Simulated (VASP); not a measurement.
Crystal: BN.

```
CELL_PARAMETERS angstrom
2.50804 0.00000 0.00000
-1.24671 2.17623 0.00000
-0.63067 -1.08812 3.02254
ATOMIC_POSITIONS crystal
B 0.97964 0.98350 0.00181
N 0.66851 0.33238 0.98500
```

Program: VASP 6.6.1. Alike in all runs: task single point; no spin polarisation; cell as given; k mesh 7 × 7 × 5; cutoff (eV) 600; smearing fermi-dirac 0.05 eV.

Task: Order these runs on this cell by their pressure, lowest first.
A. level LDA; potentials or basis VASP PAW LDA potentials, release 64 (B, N)
B. level BLYP; potentials or basis VASP PAW PBE potentials, release 64 (B, N)
C. level PBEsol; potentials or basis VASP PAW PBE potentials, release 64 (B, N)

Result: A (-3.6 GPa), C (1.7 GPa), B (7.2 GPa).

Caveats: all runs use coarse meshes; the PAW data sets were made with another functional, which shifts forces and pressure a little (at least some runs).

Cost: 3 timed runs behind this (inputs of 2 atoms) needed 17 to 22 s of wall time each, on one MPI rank of Intel Xeon Platinum 8259CL (Skylake/Cascade Lake). The hosts were shared with other jobs.
